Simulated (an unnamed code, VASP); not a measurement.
One calculation of BW3, two programs

Contents of INCAR:

```
SYSTEM = BW3
  PREC = Accurate
  ENCUT = 520
  EDIFF = 1E-6
  ISMEAR = 0
  SIGMA = 0.1
  LREAL = .FALSE.
  LASPH = .TRUE.
  NELM = 60
  ALGO = Normal
  ISIF = 2
  LWAVE = .FALSE.
  LCHARG = .FALSE.
  GGA = PE
  NBANDS = 30
```

File KPOINTS:

```
regular mesh
0
G
  4 4 4
  0 0 0
```

File POSCAR:

```
BW3
1.0
    3.8872856700      0.0000000000      0.0000000000
    0.0000000000      3.8872856700      0.0000000000
    0.0000000000      0.0000000000      3.8872856700
B W
1 3
Direct
    0.0000000000      0.0000000000      0.0000000000
    0.5000000000      0.5000000000      0.0000000000
    0.5000000000      0.0000000000      0.5000000000
    0.0000000000      0.5000000000      0.5000000000
```

Input for the unnamed code:

```yaml
crystal:
  lattice:
    - [3.88728567, 0.0, 0.0]
    - [0.0, 3.88728567, 0.0]
    - [0.0, 0.0, 3.88728567]
  atoms:
    - { symbol: B, position: [0.0, 0.0, 0.0] }
    - { symbol: W, position: [0.5, 0.5, 0.0] }
    - { symbol: W, position: [0.5, 0.0, 0.5] }
    - { symbol: W, position: [0.0, 0.5, 0.5] }
basis:
  ecutwfc: 420
kpoints:
  mp_grid: { grid: [4, 4, 4] }
hamiltonian:
  xc: pbe
scf:
  occupations: { method: gaussian, width: 0.1 }
  lower_state_search: "off"
output:
  forces: true
  stress: true
  eigenvalues: true
```

Change from the starting cell: species swapped into the VIr3 type (Pm-3m, No. 221).

Alike in both runs: task single point; functional PBE; k mesh 4 × 4 × 4; occupations gaussian, width 0.1 eV; no spin polarisation.

|  | VASP | unnamed code |
| --- | --- | --- |
| version | VASP 6.6.1 | unnamed code |
| potentials or method | VASP PAW PBE potentials, release 64 (B, W_sv) | scalar-relativistic, plane waves, PAW |
| plane-wave cutoff (eV) | 520 | 420 |
| valence electrons in the cell | 45 | 45 |

The unnamed code gave:

- gap on the k mesh at the Fermi level (eV): none
- pressure (GPa): -12.4

Estimate VASP's values.

gap on the k mesh at the Fermi level (eV): none; pressure (GPa): -11.9.

A gap of «none» marks a metal or a gap that the smearing closes.

The k mesh is coarse, so the values compare programs but aren't converged. Spin-orbit coupling is off throughout.

Time and hardware:

- unnamed code: 1.7 s of wall time on 1 thread of an Arm Neoverse V1, started by `dft run input.yaml --threads 1 --pin off --max-ram 2560MiB --backend cpu --events-out ev --progress --plain --runs-dir out`.

Each time is that of a single run on a shared host, so it is rough. A run may also have computed things that aren't shown. The unnamed code was a development build.
